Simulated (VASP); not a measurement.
## MnO: single point with r2SCAN+U

Crystal: MnO.

```
Mn O
1.0
     3.44931    0.00000    0.00000
    -1.72466    2.98719    0.00000
     0.00000    0.00000    5.33886
Mn O
2 2
Cartesian
  0.0000 1.9915 -0.0151
  1.7247 0.9957 2.6543
  0.0000 1.9915 2.0782
  1.7247 0.9957 4.7477
```

```yaml
Program: VASP 6.6.1
Task: single point
Functional: r2SCAN
Potentials_or_basis: VASP PAW PBE potentials, release 64 (Mn_pv, O)
Cutoff: 520 eV
k_mesh: 8 × 8 × 4
Occupations: gaussian, width 0.05 eV
Spin: collinear spin, ferromagnetic start
Starting_moments: "[4.52, 4.52, 0.18, 0.18] μB"
Hubbard_terms: Mn d U = 1.9 eV
```

| Property | Result |
| --- | --- |
| Pressure | 0.3 GPa |
| Band gap on the k mesh | zero (filled and empty bands touch) |
| Net moment | 10.00 μB per cell |
| Site moments | Mn +4.58; O +0.14 μB |
| Valence electrons inside the program's atomic spheres | Mn 11.38; O 5.04 |

Forces on the atoms (eV/Å):
```
Mn   0.000  0.000 -0.003
Mn   0.000  0.000 -0.003
O    0.000  0.000  0.003
O    0.000  0.000  0.003
```

Stress tensor (GPa, compression positive):
```
0.35 0.00 0.00
0.00 0.35 0.00
0.00 0.00 0.26
```

Levels at points of the mesh, in eV from the Fermi level:
Spin up:
| k point | band 20 | band 21 | band 22 | band 23 | band 24 | band 25 | band 26 | band 27 | band 28 | band 29 |
| --- | --- | --- | --- | --- | --- | --- | --- | --- | --- | --- |
| (0.00, 0.00, 0.00) | -0.77 | -0.77 | -0.63 | -0.38 | 0.00 | 0.00 | 4.60 | 6.58 | 12.12 | 12.12 |
| (0.50, 0.00, 0.00) | -2.79 | -2.31 | -2.25 | -1.08 | -1.06 | 4.89 | 5.19 | 6.82 | 8.28 | 9.93 |
| (0.00, 0.00, 0.50) | -1.64 | -0.39 | -0.39 | -0.39 | -0.39 | 2.05 | 2.05 | 9.53 | 9.53 | 12.23 |
| (0.50, 0.00, 0.50) | -2.82 | -1.57 | -1.57 | -1.28 | -1.28 | 4.74 | 4.74 | 7.16 | 7.16 | 10.96 |
Spin down:
| k point | band 10 | band 11 | band 12 | band 13 | band 14 | band 15 | band 16 | band 17 | band 18 | band 19 |
| --- | --- | --- | --- | --- | --- | --- | --- | --- | --- | --- |
| (0.00, 0.00, 0.00) | -4.10 | -4.10 | -4.09 | -4.09 | -3.71 | 0.93 | 3.55 | 3.55 | 3.91 | 4.48 |
| (0.50, 0.00, 0.00) | -5.04 | -4.48 | -4.07 | -3.87 | -3.86 | 2.33 | 3.07 | 3.30 | 3.87 | 4.01 |
| (0.00, 0.00, 0.50) | -4.93 | -4.11 | -4.11 | -4.11 | -4.11 | 3.03 | 3.03 | 4.13 | 4.13 | 4.13 |
| (0.50, 0.00, 0.50) | -5.61 | -3.98 | -3.98 | -3.95 | -3.95 | 2.99 | 2.99 | 4.05 | 4.05 | 4.26 |

Eigenvalues of the final occupation matrices:
```csv
site,spin,trace,eigenvalues
site 1 d,1,4.73,0.94 0.94 0.95 0.95 0.95
site 1 d,2,0.23,0.02 0.02 0.06 0.06 0.06
site 2 d,1,4.73,0.94 0.94 0.95 0.95 0.95
site 2 d,2,0.23,0.02 0.02 0.06 0.06 0.06
```

It took 3.1 min on 1 thread of Intel(R) Xeon(R) 6975P-C (Granite Rapids) (shared host), peak memory 0.25 GiB.

Caveat: the PAW data sets were made with another functional, which shifts forces and pressure a little; the run started ferromagnetic, and an antiferromagnetic order may lie lower in energy. The state reached can hang on the start; a lower one may exist.
